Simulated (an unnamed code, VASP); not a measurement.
**TiSi2 in VASP and in the unnamed code**

File INCAR:

```
SYSTEM = TiSi2
ALGO = Normal
EDIFF = 1E-6
ENCUT = 520
GGA = PE
ISIF = 2
ISMEAR = 0
LASPH = .True.
LCHARG = .False.
LREAL = .False.
LWAVE = .False.
NBANDS = 29
NELM = 60
PREC = Accurate
SIGMA = 0.05
```

The input KPOINTS:

```
k-points
0
Gamma
  10 10 10
  0 0 0
```

File POSCAR:

```
TiSi2
1.0
    2.3865000000      4.1180000000      0.0000000000
    2.3865000000     -4.1180000000      0.0000000000
   -2.3865000000      0.0000000000     -4.2615000000
Ti Si
2 4
Direct
    0.7500000000      0.2500000000      0.5000000000
    0.5000000000      0.5000000000      0.0000000000
    0.0830000000      0.9170000000      0.5000000000
    0.4170000000      0.5830000000      0.5000000000
    0.1670000000      0.8330000000      0.0000000000
    0.8330000000      0.1670000000      0.0000000000
```

Input for the unnamed code:

```yaml
crystal:
  lattice:
    - [2.3865, 4.118, 0.0]
    - [2.3865, -4.118, 0.0]
    - [-2.3865, 0.0, -4.2615]
  atoms:
    - { symbol: Ti, position: [0.75, 0.25, 0.5] }
    - { symbol: Ti, position: [0.5, 0.5, 0.0] }
    - { symbol: Si, position: [0.083, 0.917, 0.5] }
    - { symbol: Si, position: [0.417, 0.583, 0.5] }
    - { symbol: Si, position: [0.167, 0.833, 0.0] }
    - { symbol: Si, position: [0.833, 0.167, 0.0] }
basis:
  ecutwfc: 500
  fft_grid_basis: typed
kpoints:
  mp_grid: { grid: [10, 10, 10] }
hamiltonian:
  xc: pbe
  pseudopotentials: { kind: paw }
scf:
  occupations: { method: gaussian, width: 0.05 }
  n_extra_bands: 6
output:
  forces: true
  stress: false
  eigenvalues: true
  bader: false
  write_density: false
  volumetric_format: npy
  band_densities:
    - { e_range: [-0.25, 0.25] }
    - { e_range: [-1.2, 0.0] }
    - { e_range: [0.0, 1.2] }
    - { e_range: [-12.6, -8.39] }
    - { e_range: [-8.39, -4.19] }
  dos:
    e_range: [-30, 8]
    de: 0.02
    method: { smearing: { sigma: 0.03, scheme: gaussian } }
    projected: { site_lists: { Si: [Si], Ti: [Ti] } }
checkpoint:
  read: start.run
  write: ck
  compress: false
  write_wavefunctions: false
  write_every: 100000
```

Alike in both runs: task single point; functional PBE; k mesh 10 × 10 × 10; occupations gaussian, width 0.05 eV; no spin polarisation.

```csv
,VASP,unnamed code
version,VASP 6.6.1,unnamed code
potentials or method,"VASP PAW PBE potentials, release 64 (Ti_sv, Si)","scalar-relativistic, plane waves, PAW"
plane-wave cutoff (eV),520,500
valence electrons in the cell,40,40
```

```tsv
	VASP	unnamed code	unnamed code less VASP
gap on the k mesh at the Fermi level (eV)	none	none	-
rms of the force components (eV/Å)	0.094	0.094	-0.0004
```

Atom by atom the forces differ by 0.000 eV/Å (rms over components). A gap of «none» marks a metal or a gap that the smearing closes. With one functional, cell and mesh, what is left measures potentials, basis and numerics.

Run times:

|  | VASP | unnamed code |
| --- | --- | --- |
| wall time | not given | 5.7 s |
| run on | 1 core | 2 threads |
| processor | Intel Xeon 8259CL | AMD EPYC 9R45 (Zen 5) |
| launch command | `mpirun -np 1 vasp_std > vasp.out` | `dft run input.yaml --threads 2 --pin off --max-ram 4096MiB --backend cpu --events-out ev --progress --plain --runs-dir out` |

Each time is that of a single run on a shared host, so it is rough. A run may also have computed things that aren't shown. The unnamed code was a development build.
